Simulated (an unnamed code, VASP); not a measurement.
## Two plane-wave programs on MgO

File POSCAR:

```
MgO
1.0
    3.6780545108      0.0000000000      0.0000000000
   -1.8390272554      3.1852886428      0.0000000000
    0.0000000000      0.0000000000      3.7558891101
Mg O
2 2
Direct
    0.6666666667      0.3333333333      0.7500000000
    0.3333333333      0.6666666667      0.2500000000
    0.6666666667      0.3333333333      0.2500000000
    0.3333333333      0.6666666667      0.7500000000
```

The input INCAR.step1:

```
PREC = Accurate ; ENCUT = 520
ISMEAR = 0 ; SIGMA = 0.05
LREAL = False ; LASPH = True
NELM = 80 ; NBANDS = 16
GGA = PE ; ALGO = Normal
EDIFF = 1E-4 ; LWAVE = True
LCHARG = False
```

INCAR.step2

```
PREC = Accurate ; ENCUT = 520
EDIFF = 1E-7 ; ISMEAR = 0
SIGMA = 0.05 ; LREAL = False
LASPH = True ; NELM = 80
ALGO = Normal ; ISIF = 2
LWAVE = False ; LCHARG = True
METAGGA = R2SCAN ; LMIXTAU = True
LELF = True ; LVHAR = True
NBANDS = 16 ; ISTART = 1
```

KPOINTS

```
Automatic mesh
0
Gamma
  12 12 6
```

Input for the unnamed code:

```yaml
crystal:
  lattice:
    - [3.6780545108, 0.0, 0.0]
    - [-1.8390272554, 3.1852886428, 0.0]
    - [0.0, 0.0, 3.7558891101]
  atoms:
    - { symbol: Mg, position: [0.6666666667, 0.3333333333, 0.75] }
    - { symbol: Mg, position: [0.3333333333, 0.6666666667, 0.25] }
    - { symbol: O, position: [0.6666666667, 0.3333333333, 0.25] }
    - { symbol: O, position: [0.3333333333, 0.6666666667, 0.75] }
basis:
  ecutwfc: 500
kpoints:
  mp_grid: { grid: [12, 12, 6] }
hamiltonian:
  xc: r2scan
scf:
  occupations: { method: gaussian, width: 0.05 }
output:
  forces: true
  stress: true
  eigenvalues: true
```

Alike in both runs: task single point; functional r2SCAN; k mesh 12 × 12 × 6; occupations gaussian, width 0.05 eV; no spin polarisation.

|  | VASP | unnamed code |
| --- | --- | --- |
| version | VASP 6.6.1 | unnamed code |
| potentials or method | VASP PAW PBE potentials, release 64 (Mg, O) | scalar-relativistic, plane waves, PAW |
| plane-wave cutoff (eV) | 520 | 500 |
| valence electrons in the cell | 16 | 32 |

|  | VASP | unnamed code | unnamed code less VASP |
| --- | --- | --- | --- |
| gap on the k mesh at the Fermi level (eV) | 4.11 | 4.13 | +0.013 |
| least direct gap on the mesh (eV) | 4.19 | 4.19 | +0.003 |
| pressure (GPa) | 9.0 | 9.6 | +0.56 |
| traceless stress, the component that is largest in VASP (GPa) | 29.81 | 29.53 | -0.288 |

VASP's potentials were made for PBE, not for r2SCAN. VASP's potentials hold 16 valence electrons a cell and the unnamed code's 32, so a difference there can come from the potentials and not from the codes.

Run times:

|  | unnamed code | VASP |
| --- | --- | --- |
| wall time | 7.2 s | not given |
| run on | 1 thread | 1 core |
| processor | Arm Neoverse V2 | Intel Xeon 6975P-C (Granite Rapids) |
| launch command | `dft run input.yaml --threads 1 --pin off --max-ram 2560MiB --backend cpu --events-out ev --progress --plain --runs-dir out` | `mpirun -np 1 vasp_std > vasp.out` |

Each run was timed once on a shared host, so it is rough. A time includes anything else that the run computed. The unnamed code was a development build.
